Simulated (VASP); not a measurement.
Set up this calculation in VASP 6.6.1, as the native input.

| Item | Value |
| --- | --- |
| Task | single point |
| Functional | PBE |
| Dispersion | D3(BJ) |
| Potentials or basis | VASP PAW PBE potentials, release 64 (Rb_sv) |
| Cutoff | 520 eV |
| k mesh | 12 × 12 × 6 |
| Occupations | gaussian, width 0.15 eV |
| Spin | no spin polarisation |
| Dipole correction | no |
| Further INCAR settings | ALGO = Fast; EDIFF = 1e-06; NBANDS = 16 |

The structure of Rb lies in POSCAR:

```
Rb
1.0
    2.6287457569     -4.6005544804      0.0000000000
    2.6287457569      4.6005544804      0.0000000000
    0.0000000000      0.0000000000      7.1238685977
Rb
2
Direct
    0.8359965595      0.1640034405      0.7500000000
    0.1640034405      0.8359965595      0.2500000000
```

These files were run (other wordings do the same):

INCAR

```
PREC = Accurate ; ENCUT = 520
EDIFF = 1E-6 ; ISMEAR = 0
SIGMA = 0.15 ; LREAL = F
LASPH = T ; NELM = 60
ALGO = Fast ; ISIF = 2
LWAVE = F ; LCHARG = F
GGA = PE ; IVDW = 12
NBANDS = 16
```

KPOINTS

```
regular mesh
0
Gamma
  12 12 6
```

Potentials or basis: VASP PAW PBE potentials, release 64 (Rb_sv).

Run with:

```sh
$ cat potpaw_PBE.64/Rb_sv/POTCAR > POTCAR
$ mpirun -np 1 vasp_std > vasp.out
```

It gave:

```json
{"Pressure": "0.0 GPa", "Band gap on the k mesh": "zero (bands 9 and 10 overlap by 2.10 eV)", "Dispersion energy per atom": "-0.106 eV"}
```

Run time: 3 min on 1 thread of Intel(R) Xeon(R) 6975P-C (Granite Rapids), on a shared host, peak memory 0.54 GiB.
